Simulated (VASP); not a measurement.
# Si (Fd-3m) in VASP: further runs

The runs below take Si through single point, with LDA.

Program: VASP 6.6.1. These are calculated values, not measurements. Logs are shortened: lines on timing, memory, paths and dates and some standing lists are left out, and cuts for length are marked.

**1. The cell of the first run**

It takes space group Fd-3m (No. 227, cubic). Conventional cell: a = 5.402 Å, b = 5.402 Å, c = 5.402 Å, α = 90.00°, β = 90.00°, γ = 90.00°. Si (site symmetry -43m) has 4 Si at 2.34 Å within 3.1 Å.

**2. Single point, LDA**

Input file INCAR:

```
SYSTEM = Si
PREC = Accurate
ENCUT = 500
EDIFF = 1E-6
ISMEAR = 0
SIGMA = 0.02
LREAL = .False.
LASPH = .True.
NELM = 120
ALGO = Normal
ISIF = 2
LWAVE = .False.
LCHARG = .False.
NBANDS = 11
GGA_COMPAT = .False.
```

Input file KPOINTS:

```
regular mesh
0
Gamma
  8 8 8
  0 0 0
```

Input file POSCAR:

```
Si
1.0
    0.0000000000      2.7009713470      2.7009713470
    2.7009713470      0.0000000000      2.7009713470
    2.7009713470      2.7009713470      0.0000000000
Si
2
Direct
    0.0000000000      0.0000000000      0.0000000000
    0.2500000000      0.2500000000      0.2500000000
```

Potentials or basis: VASP PAW LDA potentials, release 64 (Si).

Launch:

```console
$ cat potpaw_LDA.64/Si/POTCAR > POTCAR
$ mpirun -np 1 vasp_std > vasp.out
```

OUTCAR:

```text
SYSTEM = Si
   PREC = Accurate
   ENCUT = 500
   EDIFF = 1E-6
   ISMEAR = 0
   LREAL = .False.
   LASPH = .True.
   NELM = 120
   ISIF = 2

 ion  position               nearest neighbor table
   1  0.000  0.000  0.000-   2 2.34   2 2.34   2 2.34   2 2.34
   2  0.250  0.250  0.250-   1 2.34   1 2.34   1 2.34   1 2.34

  LATTYP: Found a face centered cubic cell.
 ALAT       =     5.4019426940

  Lattice vectors:

 A1 = (   0.0000000000,   2.7009713470,   2.7009713470)
 A2 = (   2.7009713470,   0.0000000000,   2.7009713470)
 A3 = (   2.7009713470,   2.7009713470,   0.0000000000)

Analysis of symmetry for initial positions (statically):
=====================================================================
 Subroutine PRICEL returns:
 Original cell was already a primitive cell.

 Routine SETGRP: Setting up the symmetry group for a
 face centered cubic supercell.

 Subroutine GETGRP returns: Found 48 space group operations
 (whereof 24 operations were pure point group operations)
 out of a pool of 48 trial point group operations.

The static configuration has the point symmetry T_d .
 The point group associated with its full space group is O_h .

Analysis of symmetry for dynamics (positions and initial velocities):
=====================================================================
 Subroutine PRICEL returns:
 Original cell was already a primitive cell.

 Routine SETGRP: Setting up the symmetry group for a
 face centered cubic supercell.

 Subroutine GETGRP returns: Found 48 space group operations
 (whereof 24 operations were pure point group operations)
 out of a pool of 48 trial point group operations.

The dynamic configuration has the point symmetry T_d .
 The point group associated with its full space group is O_h .

 Subroutine INISYM returns: Found 48 space group operations
 (whereof 24 operations are pure point group operations),
 and found     1 'primitive' translations

----------------------------------------------------------------------------------------

                                     Primitive cell

  volume of cell :      39.4085

  direct lattice vectors                    reciprocal lattice vectors
     0.000000000  2.700971347  2.700971347    -0.185118587  0.185118587  0.185118587
     2.700971347  0.000000000  2.700971347     0.185118587 -0.185118587  0.185118587
     2.700971347  2.700971347  0.000000000     0.185118587  0.185118587 -0.185118587

  length of vectors
     3.819750311  3.819750311  3.819750311     0.320634799  0.320634799  0.320634799

  position of ions in fractional coordinates (direct lattice)
     0.000000000  0.000000000  0.000000000
     0.250000000  0.250000000  0.250000000

  ion indices of the primitive-cell ions
   primitive index   ion index
                 1           1
                 2           2

----------------------------------------------------------------------------------------

 KPOINTS: regular mesh

Automatic generation of k-mesh.
 Grid dimensions read from file:
 generate k-points for:    8    8    8

 Generating k-lattice:

  Cartesian coordinates                     Fractional coordinates (reciprocal lattice)
    -0.023139823  0.023139823  0.023139823     0.125000000  0.000000000  0.000000000
     0.023139823 -0.023139823  0.023139823     0.000000000  0.125000000  0.000000000
     0.023139823  0.023139823 -0.023139823     0.000000000  0.000000000  0.125000000

  Length of vectors
     0.040079350  0.040079350  0.040079350

  Shift w.r.t. Gamma in fractional coordinates (k-lattice)
     0.000000000  0.000000000  0.000000000

 Subroutine IBZKPT returns following result:
 ===========================================

 Found     29 irreducible k-points:

 Following reciprocal coordinates:
            Coordinates               Weight
  0.000000  0.000000  0.000000      1.000000
  0.125000  0.000000  0.000000      8.000000
  0.250000  0.000000  0.000000      8.000000
  0.375000  0.000000  0.000000      8.000000
  0.500000  0.000000  0.000000      4.000000
  0.125000  0.125000  0.000000      6.000000
[... 16 lines left out ...]
  0.500000  0.250000  0.125000     48.000000
 -0.375000  0.250000  0.125000     24.000000
 [... further k-points ...]
   k-points           NKPTS =     29   k-points in BZ     NKDIM =     29   number of bands    NBANDS=     11
   number of dos      NEDOS =    301   number of ions     NIONS =      2
   total plane-waves  NPLWV =  21952
   dimension x,y,z NGX =    28 NGY =   28 NGZ =   28
   dimension x,y,z NGXF=    56 NGYF=   56 NGZF=   56
   ions per type =               2
   NGX,Y,Z   is equivalent  to a cutoff of  12.19, 12.19, 12.19 a.u.
   NGXF,Y,Z  is equivalent  to a cutoff of  24.37, 24.37, 24.37 a.u.
 SYSTEM =  Si
   PREC   = accura    normal or accurate (medium, high low for compatibility)
   ISTART =      0    job   : 0-new  1-cont  2-samecut
   ICHARG =      2    charge: 1-file 2-atom 10-const
   ISPIN  =      1    spin polarized calculation?
   LNONCOLLINEAR =      F non collinear calculations
   LSORBIT =      F    spin-orbit coupling
   LASPH  =      T    aspherical Exc in radial PAW
   ENCUT  =  500.0 eV  36.75 Ry    6.06 a.u.   6.96  6.96  6.96*2*pi/ulx,y,z
   NELM   =    120;   NELMIN=  2; NELMDL= -5     # of ELM steps
   EDIFF  = 0.1E-05   stopping-criterion for ELM
   LREAL  =      F    real-space projection
   EDIFFG = 0.1E-04   stopping-criterion for IOM
   NSW    =      0    number of steps for IOM
   IBRION =     -1    ionic relax: 0-MD 1-quasi-New 2-CG
   NFREE  =      0    steps in history (QN), initial steepest desc. (CG)
   ISIF   =      2    stress and relaxation
   ISYM   =      2    0-nonsym 1-usesym 2-fastsym
   POTIM  = 0.5000    time-step for ionic-motion
   TEBEG  =    0.0;   TEEND  =   0.0 temperature during run
   PSTRESS=    0.0 pullay stress
   NELECT =       8.0000    total number of electrons
   NUPDOWN=      -1.0000    fix difference up-down
   EMIN   =  10.00;   EMAX   =-10.00  energy-range for DOS
   EFERMI =   0.00;   METHOD = LEGACY
   ISMEAR =     0;   SIGMA  =   0.02  broadening in eV -4-tet -1-fermi 0-gaus
   EFERMI_NEDOS =   21; number of points for ismear=-14 and -15
   IALGO  =     38    algorithm
   IMIX   =      4    mixing-type and parameters
     AMIX     =   0.40;   BMIX     =  1.00
     AMIX_MAG =   1.60;   BMIX_MAG =  1.00
  volume/ion in A,a.u.               =      19.70       132.97
  Fermi-wavevector in a.u.,A,eV,Ry     =   0.962147  1.818195 12.595284  0.925727
  Thomas-Fermi vector in A             =   2.091581
   LORBIT       =      0    0 simple, 1 ext, 2 COOP (PROOUT), +10 PAW based schemes
   GGA     = CA    functional components
   LHFCALC =     F    Hartree Fock is set to
   AEXX    =    0.0000 exact exchange contribution
   IVDW    =     0    specifies the selected vdW correction
   LEPSILON=     F    determine dielectric tensor
   LRPA    =     F    only Hartree local field effects (RPA)
 non-spin polarized calculation
 Gauss-broadening in eV      SIGMA  =   0.02
  energy-cutoff  :      500.00
  volume of cell :       39.41
 maximum number of plane-waves:      1012
   NGX = 13   NGY = 13   NGZ = 13

 number of electron       8.0000001 magnetization

 Free energy of the ion-electron system (eV)
  ---------------------------------------------------
  ext. energy  EPLUGINS =         0.00000000
  ---------------------------------------------------
  free energy    TOTEN  =       -11.91552722 eV

  energy without entropy =      -11.91552722  energy(sigma->0) =      -11.91552722

 E-fermi :   6.0815     XC(G=0):  -9.6652

 val. band max:        5.9350696620   @ k =   0.0000   0.0000   0.0000
 cond. band min:       6.4244024236   @ k =   0.3750   0.3750   0.0000
 fundamental gap:      0.4893327616
 Fermi energy:         6.0815390806

 k-point     1 :       0.0000    0.0000    0.0000
  band No.  band energies     occupation
      1      -6.1320      2.00000
      2       5.9351      2.00000
      3       5.9351      2.00000
      4       5.9351      2.00000
      5       8.4652      0.00000
      6       8.4652      0.00000
      7       8.4652      0.00000
      8       9.3273      0.00000
      9      13.6702      0.00000
     10      13.6702      0.00000
     11      13.6793      0.00000

 k-point     2 :       0.1250    0.0000    0.0000
  band No.  band energies     occupation
      1      -5.9250      2.00000
      2       4.3178      2.00000
      3       5.6409      2.00000
      4       5.6409      2.00000
      5       8.4029      0.00000
      6       8.8958      0.00000
      7       8.8958      0.00000
      8      10.6585      0.00000
      9      13.1591      0.00000
     10      13.1591      0.00000
     11      14.4933      0.00000

 k-point     3 :       0.2500    0.0000    0.0000
  band No.  band energies     occupation
      1      -5.3204      2.00000
      2       1.9629      2.00000
      3       5.1657      2.00000
      4       5.1657      2.00000
      5       7.9184      0.00000
      6       9.4101      0.00000
      7       9.4101      0.00000
      8      12.8300      0.00000
      9      13.1037      0.00000
     10      13.1037      0.00000
     11      14.7638      0.00000
[... 267 lines left out ...]
 k-point    23 :       0.5000    0.2500    0.1250
  band No.  band energies     occupation
      1      -3.8787      2.00000
      2       0.0469      2.00000
      3       2.5459      2.00000
      4       3.9690      2.00000
      5       8.7416      0.00000
      6       9.4312      0.00000
      7      10.9000      0.00000
      8      11.8495      0.00000
      9      14.9446      0.00000
     10      15.6229      0.00000
     11      17.8700      0.00000

 k-point    24 :      -0.3750    0.2500    0.1250
  band No.  band energies     occupation
      1      -3.2085      2.00000
      2      -0.9220      2.00000
      3       2.4194      2.00000
      4       3.7332      2.00000
      5       8.9552      0.00000
      6       8.9746      0.00000
      7      11.8274      0.00000
      8      13.0035      0.00000
      9      13.3030      0.00000
     10      16.4683      0.00000
     11      17.6291      0.00000

 [... further k-points ...]

------------------------ aborting loop because EDIFF is reached ----------------------------------------

  FORCE on cell =-STRESS in cart. coord.  units (eV):
  Direction    XX          YY          ZZ          XY          YZ          ZX
  --------------------------------------------------------------------------------------
  -------------------------------------------------------------------------------------
  Total        0.0136255      0.0136255      0.0136255      0.0000000      0.0000000     -0.0000000
  in kB        0.5539521      0.5539521      0.5539521      0.0000000      0.0000000     -0.0000000
  external PRESSURE =       0.5539521 kB  Pullay stress =       0.0000000 kB

 VOLUME and BASIS-vectors are now :
 -----------------------------------------------------------------------------
  energy-cutoff  :      500.00
  volume of cell :       39.41
      direct lattice vectors                 reciprocal lattice vectors
     0.000000000  2.700971347  2.700971347    -0.185118587  0.185118587  0.185118587
     2.700971347  0.000000000  2.700971347     0.185118587 -0.185118587  0.185118587
     2.700971347  2.700971347  0.000000000     0.185118587  0.185118587 -0.185118587

 POSITION                                       TOTAL-FORCE (eV/Angst)
 -----------------------------------------------------------------------------------
      0.00000      0.00000      0.00000         0.000000      0.000000      0.000000
      1.35049      1.35049      1.35049        -0.000000     -0.000000     -0.000000
 -----------------------------------------------------------------------------------
    total drift:                                0.000000      0.000000     -0.000000

  FREE ENERGIE OF THE ION-ELECTRON SYSTEM (eV)
  ---------------------------------------------------
  free  energy   TOTEN  =       -11.9155272241 eV

  energy  without entropy=      -11.9155272241  energy(sigma->0) =      -11.91552722
```

Run time: 10 s. Hardware: 1 thread of Intel Xeon 8481C, shared host; peak memory 0.13 GiB.

What came out:

```
Free energy            : -11.9155 eV
Pressure               : 0.1 GPa
Band gap on the k mesh : 0.49 eV (least direct gap 2.53 eV)
```

A k mesh can miss the band edges.

**3. Single point, LDA**

INCAR, as its differences from that of step 2:

```diff
@@ -13,2 +13,3 @@
 LCHARG = .False.
+GGA = CA
 NBANDS = 11
```

Input file KPOINTS:

```
regular mesh
0
Gamma
  12 12 12
  0 0 0
```

POSCAR is that of step 2.

Potentials or basis: VASP PAW LDA potentials, release 64 (Si).

Launch:

```console
$ cat potpaw_LDA.64/Si/POTCAR > POTCAR
$ mpirun -np 1 vasp_std > vasp.out
```

OUTCAR:

```text
SYSTEM = Si
   PREC = Accurate
   ENCUT = 500
   EDIFF = 1E-6
   ISMEAR = 0
   LREAL = .False.
   LASPH = .True.
   NELM = 120
   ISIF = 2
   GGA = CA

 ion  position               nearest neighbor table
   1  0.000  0.000  0.000-   2 2.34   2 2.34   2 2.34   2 2.34
   2  0.250  0.250  0.250-   1 2.34   1 2.34   1 2.34   1 2.34

  LATTYP: Found a face centered cubic cell.
 ALAT       =     5.4019426940

  Lattice vectors:

 A1 = (   0.0000000000,   2.7009713470,   2.7009713470)
[... 523 lines left out ...]

------------------------ aborting loop because EDIFF is reached ----------------------------------------

  FORCE on cell =-STRESS in cart. coord.  units (eV):
  Direction    XX          YY          ZZ          XY          YZ          ZX
  --------------------------------------------------------------------------------------
  -------------------------------------------------------------------------------------
  Total        0.0115522      0.0115522      0.0115522     -0.0000000     -0.0000000      0.0000000
  in kB        0.4696604      0.4696604      0.4696604     -0.0000000     -0.0000000      0.0000000
  external PRESSURE =       0.4696604 kB  Pullay stress =       0.0000000 kB

 VOLUME and BASIS-vectors are now :
 -----------------------------------------------------------------------------
  energy-cutoff  :      500.00
  volume of cell :       39.41
      direct lattice vectors                 reciprocal lattice vectors
     0.000000000  2.700971347  2.700971347    -0.185118587  0.185118587  0.185118587
     2.700971347  0.000000000  2.700971347     0.185118587 -0.185118587  0.185118587
     2.700971347  2.700971347  0.000000000     0.185118587  0.185118587 -0.185118587

 POSITION                                       TOTAL-FORCE (eV/Angst)
 -----------------------------------------------------------------------------------
      0.00000      0.00000      0.00000        -0.000000     -0.000000      0.000000
      1.35049      1.35049      1.35049         0.000000      0.000000     -0.000000
 -----------------------------------------------------------------------------------
    total drift:                                0.000000      0.000000     -0.000000

  FREE ENERGIE OF THE ION-ELECTRON SYSTEM (eV)
  ---------------------------------------------------
  free  energy   TOTEN  =       -11.9197021984 eV

  energy  without entropy=      -11.9197021984  energy(sigma->0) =      -11.91970220
```

OSZICAR:

```text
N       E                     dE             d eps       ncg     rms          rms(c)
DAV:   1     0.485365475499E+01    0.48537E+01   -0.30586E+03  1584   0.541E+02
DAV:   2    -0.116318608170E+02   -0.16486E+02   -0.15601E+02  2107   0.824E+01
DAV:   3    -0.121863212407E+02   -0.55446E+00   -0.55206E+00  2082   0.127E+01
DAV:   4    -0.121911686098E+02   -0.48474E-02   -0.48466E-02  1893   0.144E+00
DAV:   5    -0.121912175038E+02   -0.48894E-04   -0.48893E-04  2013   0.135E-01    0.511E+00
DAV:   6    -0.120039924261E+02    0.18723E+00   -0.10913E-01  1822   0.131E+00    0.306E+00
DAV:   7    -0.119195434959E+02    0.84449E-01   -0.19250E-01  1805   0.179E+00    0.243E-01
DAV:   8    -0.119197213951E+02   -0.17790E-03   -0.81012E-03  1830   0.492E-01    0.829E-02
DAV:   9    -0.119196972366E+02    0.24158E-04   -0.21414E-04  1976   0.787E-02    0.631E-02
DAV:  10    -0.119197023704E+02   -0.51338E-05   -0.16031E-05  1858   0.233E-02    0.273E-02
DAV:  11    -0.119197021984E+02    0.17205E-06   -0.94888E-07  1241   0.518E-03
   1 F= -.11919702E+02 E0= -.11919702E+02  d E =-.265657E-32
```

Run time: 22 s. Hardware: 1 thread of Intel Xeon 8481C, shared host; peak memory 0.14 GiB.

What came out:

- Free energy: -11.9197 eV
- Pressure: 0.0 GPa
- Band gap on the k mesh: 0.44 eV (least direct gap 2.53 eV)

Levels at points of the mesh, in eV from the valence-band top:
| k point | band 2 | band 3 | band 4 | band 5 | band 6 | band 7 |
| --- | --- | --- | --- | --- | --- | --- |
| (0.00, 0.00, 0.00) | 0.00 | 0.00 | 0.00 | 2.53 | 2.53 | 2.53 |
| (0.50, 0.00, 0.00) | -7.07 | -1.21 | -1.21 | 1.49 | 3.29 | 3.29 |
| (0.50, 0.50, 0.00) | -7.87 | -2.89 | -2.89 | 0.57 | 0.57 | 10.11 |

A k mesh can miss the band edges.
